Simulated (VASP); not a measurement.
# MnO2 (Pnma) in VASP: single point with PBE+U

Aim: the single point of MnO2 with PBE+U.

Everything below comes from runs of VASP 6.6.1. Logs are shortened: lines on timing, memory, paths and dates and some standing lists are left out, and cuts for length are marked.

## Step 1: The cell of the first run

The structure is orthorhombic, space group Pnma (No. 62). The conventional cell has a = 9.320 Å, b = 2.850 Å, c = 4.460 Å, α = 90.00°, β = 90.00°, γ = 90.00°. Within 2.4 Å of Mn (site symmetry m) lie 6 O at 1.84 to 1.93 Å. Within 2.6 Å of O (site symmetry m) lie 3 Mn at 1.93 Å and 3 O at 2.44 to 2.45 Å. O (site symmetry m) has 3 Mn at 1.84 to 1.87 Å and 1 O at 2.45 Å within 2.5 Å.

## Step 2: Single point, PBE+U, collinear spin

The input, INCAR:

```
ALGO     = All            # electronic algorithm
EDIFF    = 1E-6           # SCF threshold, eV
ENCUT    = 800            # plane-wave cutoff, eV
GGA      = PE             # functional
GGA_COMPAT= False        
ISEARCH  = 1            
ISIF     = 2              # what is computed and relaxed
ISMEAR   = -1             # smearing method
ISPIN    = 2              # spin polarisation
KPAR     = 4            
LASPH    = True           # aspherical terms in the spheres
LCHARG   = False          # write CHGCAR
LDAU     = True           # DFT+U
LDAUJ    = 0 0          
LDAUL    = 2 -1           # shell
LDAUPRINT= 1            
LDAUTYPE = 2            
LDAUU    = 3.9 0          # U, eV
LMAXMIX  = 4              # l up to which the mixer works
LORBIT   = 11             # projections on sites
LREAL    = False          # projectors in reciprocal space
LWAVE    = False          # write WAVECAR
MAGMOM   = 4.5 0 0 0 0 0 0 0 0 0 0 0 # initial moments
NBANDS   = 66             # bands
NELM     = 300            # most SCF steps
PREC     = Accurate       # precision mode
SIGMA    = 0.05           # smearing width, eV
```

The input, KPOINTS:

```
k-points
0
Gamma
  2 6 4
```

The input, POSCAR:

```
MnO2
1.0
    9.3200000000      0.0000000000      0.0000000000
    0.0000000000      2.8500000000      0.0000000000
    0.0000000000      0.0000000000      4.4600000000
Mn O
4 8
Direct
    0.6400000000      0.2500000000      0.4800000000
    0.3600000000      0.7500000000      0.5200000000
    0.1400000000      0.2500000000      0.0200000000
    0.8600000000      0.7500000000      0.9800000000
    0.5350000000      0.7500000000      0.2900000000
    0.4650000000      0.2500000000      0.7100000000
    0.0350000000      0.7500000000      0.2100000000
    0.9650000000      0.2500000000      0.7900000000
    0.7850000000      0.2500000000      0.1900000000
    0.2150000000      0.7500000000      0.8100000000
    0.2850000000      0.2500000000      0.3100000000
    0.7150000000      0.7500000000      0.6900000000
```

Potentials or basis: VASP PAW PBE potentials, release 64 (Mn_pv, O).

Launch:

```sh
> cat potpaw_PBE.64/Mn_pv/POTCAR potpaw_PBE.64/O/POTCAR > POTCAR
> mpirun -np 4 vasp_std > vasp.out
```

OUTCAR:

```text
EDIFF = 1E-6
   ENCUT = 800
   GGA = PE
   ISIF = 2
   ISMEAR = -1
   ISPIN = 2
   LASPH = True
   LORBIT = 11
   LREAL = False
   NELM = 300
   PREC = Accurate

 ion  position               nearest neighbor table
   1  0.640  0.250  0.480-  12 1.84  12 1.84   9 1.87   5 1.93   5 1.93   6 1.93   2 2.98   2 2.98

   2  0.360  0.750  0.520-  11 1.84  11 1.84  10 1.87   6 1.93   6 1.93   5 1.93   1 2.98   1 2.98

   3  0.140  0.250  0.020-  10 1.84  10 1.84  11 1.87   7 1.93   7 1.93   8 1.93   4 2.98   4 2.98

   4  0.860  0.750  0.980-   9 1.84   9 1.84  12 1.87   8 1.93   8 1.93   7 1.93   3 2.98   3 2.98

   5  0.535  0.750  0.290-   1 1.93   1 1.93   2 1.93
   6  0.465  0.250  0.710-   2 1.93   2 1.93   1 1.93
   7  0.035  0.750  0.210-   3 1.93   3 1.93   4 1.93
   8  0.965  0.250  0.790-   4 1.93   4 1.93   3 1.93
   9  0.785  0.250  0.190-   4 1.84   4 1.84   1 1.87
  10  0.215  0.750  0.810-   3 1.84   3 1.84   2 1.87
  11  0.285  0.250  0.310-   2 1.84   2 1.84   3 1.87
  12  0.715  0.750  0.690-   1 1.84   1 1.84   4 1.87

  LATTYP: Found a simple orthorhombic cell.
 ALAT       =     2.8500000000
 B/A-ratio  =     1.5649122807
 C/A-ratio  =     3.2701754386

  Lattice vectors:

 A1 = (   0.0000000000,   2.8500000000,   0.0000000000)
 A2 = (   0.0000000000,   0.0000000000,   4.4600000000)
 A3 = (   9.3200000000,   0.0000000000,   0.0000000000)

Analysis of symmetry for initial positions (statically):
=====================================================================
 Subroutine PRICEL returns:
 Original cell was already a primitive cell.

 Routine SETGRP: Setting up the symmetry group for a
 simple orthorhombic supercell.

 Subroutine GETGRP returns: Found  8 space group operations
 (whereof  2 operations were pure point group operations)
 out of a pool of  8 trial point group operations.

The static configuration has the point symmetry S_2 .
 The point group associated with its full space group is D_2h.

Analysis of symmetry for dynamics (positions and initial velocities):
=====================================================================
 Subroutine PRICEL returns:
 Original cell was already a primitive cell.

 Routine SETGRP: Setting up the symmetry group for a
 simple orthorhombic supercell.

 Subroutine GETGRP returns: Found  8 space group operations
 (whereof  2 operations were pure point group operations)
 out of a pool of  8 trial point group operations.

The dynamic configuration has the point symmetry S_2 .
 The point group associated with its full space group is D_2h.

Analysis of structural, dynamic, and magnetic symmetry:
=====================================================================
 Subroutine PRICEL returns:
 Original cell was already a primitive cell.

 Routine SETGRP: Setting up the symmetry group for a
 simple orthorhombic supercell.

 Subroutine GETGRP returns: Found  2 space group operations
 (whereof  1 operations were pure point group operations)
 out of a pool of  8 trial point group operations.

The overall configuration has the point symmetry C_1 .
 The point group associated with its full space group is C_1h.

 Subroutine INISYM returns: Found  2 space group operations
 (whereof  1 operations are pure point group operations),
[... 138 lines left out ...]
  Thomas-Fermi vector in A             =   2.652317
   LORBIT       =     11    0 simple, 1 ext, 2 COOP (PROOUT), +10 PAW based schemes
 LDA+U is selected, type is set to LDAUTYPE =  2
   angular momentum for each species LDAUL =     2   -1
   U (eV)           for each species LDAUU =   3.9  0.0
   J (eV)           for each species LDAUJ =   0.0  0.0
   GGA     = PE    functional components
   LHFCALC =     F    Hartree Fock is set to
   AEXX    =    0.0000 exact exchange contribution
   IVDW    =     0    specifies the selected vdW correction
   LEPSILON=     F    determine dielectric tensor
   LRPA    =     F    only Hartree local field effects (RPA)
 spin polarized calculation
  energy-cutoff  :      800.00
  volume of cell :      118.47
 maximum number of plane-waves:      6143
 NGX is ok and might be reduce to    90

 number of electron     100.0000000 magnetization       0.0000000

 number of electron      99.9999999 magnetization      -0.0000000

atom =   1  type =  1  l = 2
[... 120 lines left out ...]
  o =  0.1262  v = -0.7091 -0.7051  0.0000  0.0000  0.0000  0.0000  0.0000  0.0000  0.0000  0.0000      0.0000  0.0000  0.0000  0.0000  0.0000  0.0000  0.0000  0.0000  0.0000  0.0000
  o =  0.1326  v =  0.0000  0.0000  0.0000  0.0000  0.0000  0.0000  0.0000  0.8149 -0.4085  0.4113      0.0000  0.0000  0.0000  0.0000  0.0000  0.0000  0.0000  0.0000  0.0000  0.0000
  o =  0.1381  v =  0.0000  0.0000  0.6375  0.3565 -0.6830  0.0000  0.0000  0.0000  0.0000  0.0000      0.0000  0.0000  0.0000  0.0000  0.0000  0.0000  0.0000  0.0000  0.0000  0.0000
  o =  0.3750  v = -0.7051  0.7091  0.0000  0.0000  0.0000  0.0000  0.0000  0.0000  0.0000  0.0000      0.0000  0.0000  0.0000  0.0000  0.0000  0.0000  0.0000  0.0000  0.0000  0.0000
  o =  0.4089  v =  0.0000  0.0000  0.1273  0.8256  0.5497  0.0000  0.0000  0.0000  0.0000  0.0000      0.0000  0.0000  0.0000  0.0000  0.0000  0.0000  0.0000  0.0000  0.0000  0.0000
  o =  0.4238  v =  0.0000  0.0000  0.0000  0.0000  0.0000  0.0000  0.0000  0.1101  0.8056  0.5821      0.0000  0.0000  0.0000  0.0000  0.0000  0.0000  0.0000  0.0000  0.0000  0.0000
  o =  0.4599  v =  0.0000  0.0000  0.0000  0.0000  0.0000 -0.7155  0.6986  0.0000  0.0000  0.0000      0.0000  0.0000  0.0000  0.0000  0.0000  0.0000  0.0000  0.0000  0.0000  0.0000
  o =  0.9517  v =  0.0000  0.0000 -0.7598  0.4374 -0.4810  0.0000  0.0000  0.0000  0.0000  0.0000      0.0000  0.0000  0.0000  0.0000  0.0000  0.0000  0.0000  0.0000  0.0000  0.0000
  o =  0.9591  v =  0.0000  0.0000  0.0000  0.0000  0.0000  0.0000  0.0000 -0.5691 -0.4290  0.7015      0.0000  0.0000  0.0000  0.0000  0.0000  0.0000  0.0000  0.0000  0.0000  0.0000
  o =  0.9596  v =  0.0000  0.0000  0.0000  0.0000  0.0000  0.6986  0.7155  0.0000  0.0000  0.0000      0.0000  0.0000  0.0000  0.0000  0.0000  0.0000  0.0000  0.0000  0.0000  0.0000

 number of electron      99.9999999 magnetization       0.0000000

 Free energy of the ion-electron system (eV)
  ---------------------------------------------------
  ext. energy  EPLUGINS =         0.00000000
  ---------------------------------------------------
  free energy    TOTEN  =       -82.51740904 eV

  energy without entropy =      -82.51740900  energy(sigma->0) =      -82.51740902

 E-fermi :   4.6826     XC(G=0): -11.4996

 val. band max:        3.9193103281   @ k =   0.0000   0.0000   0.0000
 cond. band min:       5.4631627573   @ k =   0.5000   0.0000   0.0000
 fundamental gap:      1.5438524292
 Fermi energy:         4.6825866645

 spin component 1

 k-point     1 :       0.0000    0.0000    0.0000
  band No.  band energies     occupation
      1     -46.4105      1.00000
      2     -46.3963      1.00000
      3     -46.3359      1.00000
      4     -45.8449      1.00000
      5     -45.1118      1.00000
      6     -44.8167      1.00000
[... 1549 lines left out ...]
     61       7.8071      0.00000
     62       8.0338      0.00000
 Fermi energy:         4.6825866645

 spin component 2

 k-point     1 :       0.0000    0.0000    0.0000
  band No.  band energies     occupation
      1     -46.4101      1.00000
      2     -46.3959      1.00000
      3     -46.3355      1.00000
      4     -45.8457      1.00000
      5     -45.1136      1.00000
      6     -44.8166      1.00000
[... 1549 lines left out ...]
     61       7.8070      0.00000
     62       8.0341      0.00000
 [bands above 62 left out]

------------------------ aborting loop because EDIFF is reached ----------------------------------------

  FORCE on cell =-STRESS in cart. coord.  units (eV):
  Direction    XX          YY          ZZ          XY          YZ          ZX
  --------------------------------------------------------------------------------------
  -------------------------------------------------------------------------------------
  Total        4.4434823     10.5627461     10.0877767      0.0000000      0.0000000     -0.0009535
  in kB       60.0950086    142.8537984    136.4301674      0.0000000      0.0000000     -0.0128953
  external PRESSURE =     113.1263248 kB  Pullay stress =       0.0000000 kB

 VOLUME and BASIS-vectors are now :
 -----------------------------------------------------------------------------
  energy-cutoff  :      800.00
  volume of cell :      118.47
      direct lattice vectors                 reciprocal lattice vectors
     9.320000000  0.000000000  0.000000000     0.107296137  0.000000000  0.000000000
     0.000000000  2.850000000  0.000000000     0.000000000  0.350877193  0.000000000
     0.000000000  0.000000000  4.460000000     0.000000000  0.000000000  0.224215247

 POSITION                                       TOTAL-FORCE (eV/Angst)
 -----------------------------------------------------------------------------------
      5.96480      0.71250      2.14080        -2.224550      0.000000     -0.541312
      3.35520      2.13750      2.31920         2.189567      0.000000      0.696680
      1.30480      0.71250      0.08920        -2.224363      0.000000      0.541197
      8.01520      2.13750      4.37080         2.190924      0.000000     -0.694727
      4.98620      2.13750      1.29340         0.267466      0.000000     -0.601829
      4.33380      0.71250      3.16660        -0.490627      0.000000      0.482322
      0.32620      2.13750      0.93660         0.268257      0.000000      0.601481
      8.99380      0.71250      3.52340        -0.489019      0.000000     -0.483536
      7.31620      0.71250      0.84740        -0.583497      0.000000      0.521270
      2.00380      2.13750      3.61260         0.840034      0.000000     -0.869164
      2.65620      0.71250      1.38260        -0.583551      0.000000     -0.521271
      6.66380      2.13750      3.07740         0.839358      0.000000      0.868887
 -----------------------------------------------------------------------------------
    total drift:                                0.000673      0.000000      0.001843

  FREE ENERGIE OF THE ION-ELECTRON SYSTEM (eV)
  ---------------------------------------------------
  free  energy   TOTEN  =       -82.5174090388 eV

  energy  without entropy=      -82.5174090026  energy(sigma->0) =      -82.51740902

 total charge

# of ion       s       p       d       tot
------------------------------------------
    1        0.366   6.488   4.875  11.729
    2        0.363   6.484   4.900  11.747
    3        0.366   6.488   4.875  11.729
    4        0.363   6.484   4.900  11.747
    5        1.580   3.412   0.000   4.992
    6        1.580   3.408   0.000   4.988
    7        1.580   3.412   0.000   4.992
    8        1.580   3.408   0.000   4.988
    9        1.565   3.511   0.000   5.075
   10        1.564   3.518   0.000   5.082
   11        1.565   3.511   0.000   5.075
   12        1.564   3.518   0.000   5.082
--------------------------------------------------
tot         14.037  53.640  19.549  87.226

 magnetization (x)

# of ion       s       p       d       tot
------------------------------------------
    1        0.022   0.037   2.972   3.031
    2        0.003   0.009   0.934   0.946
    3       -0.022  -0.037  -2.971  -3.031
    4       -0.003  -0.009  -0.935  -0.946
    5        0.001  -0.072   0.000  -0.072
    6       -0.001  -0.134   0.000  -0.134
    7       -0.001   0.072   0.000   0.072
    8        0.001   0.133   0.000   0.134
    9       -0.001  -0.025   0.000  -0.027
   10        0.001   0.020   0.000   0.021
   11        0.001   0.025   0.000   0.027
   12       -0.001  -0.020   0.000  -0.021
--------------------------------------------------
tot          0.000   0.000  -0.000  -0.000
```

It took 8.7 min on 4 MPI ranks of AMD EPYC 9R45 (Zen 5), shared host; peak memory 1.3 GiB.

What came out:

| Property | Result |
| --- | --- |
| Free energy | -82.5174 eV |
| Pressure | 11.3 GPa |
| Largest force | 2.298 eV/Å |
| Band gap on the k mesh | 1.54 eV (least direct gap 1.59 eV) |
| Net moment | 0.00 μB per cell |
| Site moments | Mn +3.03, +0.95, -3.03, -0.95; O -0.07, -0.13, +0.07, +0.13, -0.03, +0.02, +0.03, -0.02 μB |
| Valence electrons inside the program's atomic spheres | Mn 11.73, 11.75 (each value once); O 4.99, 5.08 (each value once) |

Forces in eV/Å, atoms in the order of the input:
```
Mn  -2.225  0.000 -0.541
Mn   2.190  0.000  0.697
Mn  -2.224  0.000  0.541
Mn   2.191  0.000 -0.695
O    0.267  0.000 -0.602
O   -0.491  0.000  0.482
O    0.268  0.000  0.601
O   -0.489  0.000 -0.484
O   -0.583  0.000  0.521
O    0.840  0.000 -0.869
O   -0.584  0.000 -0.521
O    0.839  0.000  0.869
```

Eigenvalues of the final occupation matrices:
```tsv
site	spin	trace	eigenvalues
site 1 d	1	3.94	0.52 0.54 0.96 0.96 0.96
site 1 d	2	0.97	0.08 0.10 0.12 0.32 0.35
site 2 d	1	2.94	0.13 0.42 0.46 0.96 0.96
site 2 d	2	2.00	0.13 0.14 0.38 0.41 0.95
site 3 d	1	0.97	0.08 0.10 0.12 0.32 0.35
site 3 d	2	3.94	0.52 0.54 0.96 0.96 0.96
site 4 d	1	2.00	0.13 0.14 0.38 0.41 0.95
site 4 d	2	2.94	0.13 0.42 0.46 0.96 0.96
```

Caveat: the stress differs along the axes, from 6 to 14 GPa; forces of over 1 eV/Å act on the atoms, so gaps and moduli don't describe the material at rest. A k mesh can miss the band edges.
